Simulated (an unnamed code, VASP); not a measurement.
# One calculation of GaB2, two programs

```
CELL_PARAMETERS angstrom
-1.44230 1.44230 3.53815
1.44230 -1.44230 3.53815
1.44230 1.44230 -3.53815
ATOMIC_POSITIONS crystal
Ga 0.00000 0.00000 0.00000
B 0.66500 0.66500 0.00000
B 0.33500 0.33500 0.00000
```

Alike in both runs: task relaxation of cell and atoms; functional PBE; k mesh 8 × 8 × 8; occupations gaussian, width 0.1 eV; no spin polarisation.

```csv
,VASP,unnamed code
version,VASP 6.6.1,unnamed code
potentials or method,"VASP PAW PBE potentials, release 64 (Ga_d, B), cutoff 500 eV","scalar-relativistic, plane waves, PAW"
valence electrons in the cell,19,19
```

|  | VASP | unnamed code | unnamed code less VASP |
| --- | --- | --- | --- |
| gap on the k mesh at the Fermi level, each at its own relaxed structure (eV) | none | none | - |
| relaxed volume (Å³/atom) | 11.58 | 11.61 | +0.031 |
| relaxed length of the cell vector where the two differ most in proportion (Å) | 3.741 | 3.743 | +0.0023 |

A gap of «none» marks a metal or a gap that the smearing closes.

The k mesh is coarse, so the values compare programs but aren't converged. Noted on VASP's run: the volume moved by over 15 %.

Run times:

|  | VASP | unnamed code |
| --- | --- | --- |
| wall time | not given | 45 s |
| run on | 1 core | 1 thread |
| processor | Intel Xeon 6975P-C (Granite Rapids) | Intel Xeon Platinum 8259CL (Skylake/Cascade Lake) |
| launch command | `mpirun -np 1 vasp_std > vasp.out` | `dft run input.yaml --threads 1 --pin off --max-ram 2560MiB --backend cpu --events-out ev --progress --plain --runs-dir out` |

Each run was timed once on a host shared with other jobs, which can slow it. The unnamed code's time covers its whole relaxation, of 15 steps. The unnamed code was a development build. These times show the scale of the cost.
